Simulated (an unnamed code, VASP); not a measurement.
## GaP in VASP and in the unnamed code

The input INCAR:

```
SYSTEM = GaP
PREC = Accurate ; ENCUT = 500
EDIFF = 1E-6 ; ISMEAR = 0
SIGMA = 0.02 ; LREAL = .False.
LASPH = .True. ; NELM = 120
ALGO = Normal ; ISIF = 2
LWAVE = .False. ; LCHARG = .False.
GGA = PE ; NBANDS = 16
GGA_COMPAT = .False.
```

The input KPOINTS:

```
Automatic mesh
0
Gamma
  8 8 8
  0 0 0
```

File POSCAR:

```
GaP
1.0
    0.0049054500      2.8888467575      2.9210319600
    2.8008211825      0.0272797525      2.8986576575
    2.8003306375      2.8659819100      0.0277702975
Ga P
1 1
Direct
    0.0061939272      0.0119145033     -0.0174369324
    0.7438060728      0.7380854967      0.7674369324
```

Input for the unnamed code:

```yaml
crystal:
  lattice:
    - [0.00490545, 2.8888467575, 2.92103196]
    - [2.8008211825, 0.0272797525, 2.8986576575]
    - [2.8003306375, 2.86598191, 0.0277702975]
  atoms:
    - { symbol: Ga, position: [0.0061939272, 0.0119145033, -0.0174369324] }
    - { symbol: P, position: [0.7438060728, 0.7380854967, 0.7674369324] }
basis:
  ecutwfc: 420
kpoints:
  mp_grid: { grid: [8, 8, 8] }
hamiltonian:
  xc: pbe
scf:
  occupations: { method: gaussian, width: 0.02 }
output:
  forces: true
  stress: true
  eigenvalues: true
  write_density: true
  write_potential: true
  elf: true
  volumetric_format: npy
```

Change from the starting cell: all atoms moved at random, cell strained at random.

Alike in both runs: task single point; functional PBE; k mesh 8 × 8 × 8; occupations gaussian, width 0.02 eV; no spin polarisation.

```csv
,VASP,unnamed code
version,VASP 6.6.1,unnamed code
potentials or method,"VASP PAW PBE potentials, release 64 (Ga_d, P), cutoff 500 eV","scalar-relativistic, plane waves, PAW"
valence electrons in the cell,18,18
```

```tsv
	VASP	unnamed code	unnamed code less VASP
gap on the k mesh at the Fermi level (eV)	0.36	0.36	+0.003
least direct gap on the mesh (eV)	0.36	0.36	+0.003
pressure (GPa)	-6.1	-6.1	+0.02
traceless stress, the component that is largest in VASP (GPa)	1.34	1.34	+0.002
rms of the force components (eV/Å)	0.490	0.492	+0.0025
```

Atom by atom the forces differ by 0.003 eV/Å (rms over components). With one functional, cell and mesh, what is left measures potentials, basis and numerics.

Cost of the runs:

- unnamed code: 50 s of wall time on 1 thread (processor not recorded), started by `dft run input.yaml --threads 1 --pin off --max-ram 1331MiB --backend cpu --events-out ev --progress --plain --runs-dir out`.

Each time is that of a single run on a host shared with other jobs, which can slow it. A time includes anything else that the run computed. The unnamed code was a development build.
